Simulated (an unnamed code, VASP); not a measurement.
**Zr2N in VASP and in the unnamed code**

Contents of POSCAR:

```
Zr2N
1.0
    5.4130027300      0.0000000000      0.0000000000
    0.0000000000      5.4130027300      0.0000000000
    0.0000000000      0.0000000000      3.3077891900
Zr N
4 2
Direct
    0.2961254600      0.2961254600      0.0000000000
    0.7038745400      0.7038745400      0.0000000000
    0.7961254600      0.2038745400      0.5000000000
    0.2038745400      0.7961254600      0.5000000000
    0.0000000000      0.0000000000      0.0000000000
    0.5000000000      0.5000000000      0.5000000000
```

INCAR.step1

```
PREC     = Accurate       # precision mode
ENCUT    = 520            # plane-wave cutoff, eV
ISMEAR   = -1             # smearing method
SIGMA    = 0.3            # smearing width, eV
LREAL    = F              # projectors in reciprocal space
LASPH    = T              # aspherical terms in the spheres
NELM     = 80             # most SCF steps
NBANDS   = 38             # bands
GGA      = PE             # functional
ALGO     = Normal         # electronic algorithm
EDIFF    = 1E-4           # SCF threshold, eV
LWAVE    = T              # write WAVECAR
LCHARG   = F              # write CHGCAR
```

Contents of INCAR.step2:

```
PREC     = Accurate       # precision mode
ENCUT    = 520            # plane-wave cutoff, eV
EDIFF    = 1E-7           # SCF threshold, eV
ISMEAR   = -1             # smearing method
SIGMA    = 0.3            # smearing width, eV
LREAL    = F              # projectors in reciprocal space
LASPH    = T              # aspherical terms in the spheres
NELM     = 80             # most SCF steps
ALGO     = Normal         # electronic algorithm
ISIF     = 2              # what is computed and relaxed
LWAVE    = F              # write WAVECAR
LCHARG   = F              # write CHGCAR
METAGGA  = R2SCAN         # meta-GGA
LMIXTAU  = T            
NBANDS   = 38             # bands
ISTART   = 1
```

Contents of KPOINTS:

```
Automatic mesh
0
Gamma
  8 8 10
```

Input for the unnamed code:

```yaml
crystal:
  lattice:
    - [5.41300273, 0.0, 0.0]
    - [0.0, 5.41300273, 0.0]
    - [0.0, 0.0, 3.30778919]
  atoms:
    - { symbol: Zr, position: [0.29612546, 0.29612546, 0.0] }
    - { symbol: Zr, position: [0.70387454, 0.70387454, 0.0] }
    - { symbol: Zr, position: [0.79612546, 0.20387454, 0.5] }
    - { symbol: Zr, position: [0.20387454, 0.79612546, 0.5] }
    - { symbol: "N", position: [0.0, 0.0, 0.0] }
    - { symbol: "N", position: [0.5, 0.5, 0.5] }
basis:
  ecutwfc: 500
kpoints:
  mp_grid: { grid: [8, 8, 10] }
hamiltonian:
  xc: r2scan
scf:
  occupations: { method: fermi_dirac, width: 0.3 }
output:
  forces: true
  stress: true
  eigenvalues: true
```

Alike in both runs: task single point; functional r2SCAN; k mesh 8 × 8 × 10; occupations fermi-dirac, width 0.3 eV; no spin polarisation.

```csv
,VASP,unnamed code
version,VASP 6.6.1,unnamed code
potentials or method,"VASP PAW PBE potentials, release 64 (Zr_sv, N)","scalar-relativistic, plane waves, PAW"
plane-wave cutoff (eV),520,500
valence electrons in the cell,58,58
```

The unnamed code gave:

| Item | Value |
| --- | --- |
| gap on the k mesh at the Fermi level (eV) | none |
| pressure (GPa) | 0.3 |
| traceless stress, the component that is largest in VASP (GPa) | -0.19 |
| rms of the force components (eV/Å) | 0.030 |

**Question.** Estimate VASP's values.

**Answer.** gap on the k mesh at the Fermi level (eV): none; pressure (GPa): 0.4; traceless stress, the component that is largest in VASP (GPa): -0.17; rms of the force components (eV/Å): 0.032.

VASP's potentials were made for PBE, not for r2SCAN. Atom by atom the forces differ by 0.002 eV/Å (rms over components). A gap of «none» marks a metal or a gap that the smearing closes. The functional is the same, so the differences come from potentials, cutoffs and numerics.

Time and hardware:

- unnamed code: 15 s of wall time on 1 thread of an AMD EPYC 9R45 (Zen 5), started by `dft run input.yaml --threads 1 --pin off --max-ram 2560MiB --backend cpu --events-out ev --progress --plain --runs-dir out`.

Each time is that of a single run on a host shared with other jobs, which can slow it. A run may also have computed things that aren't shown. The unnamed code was a development build. These times show the scale of the cost.
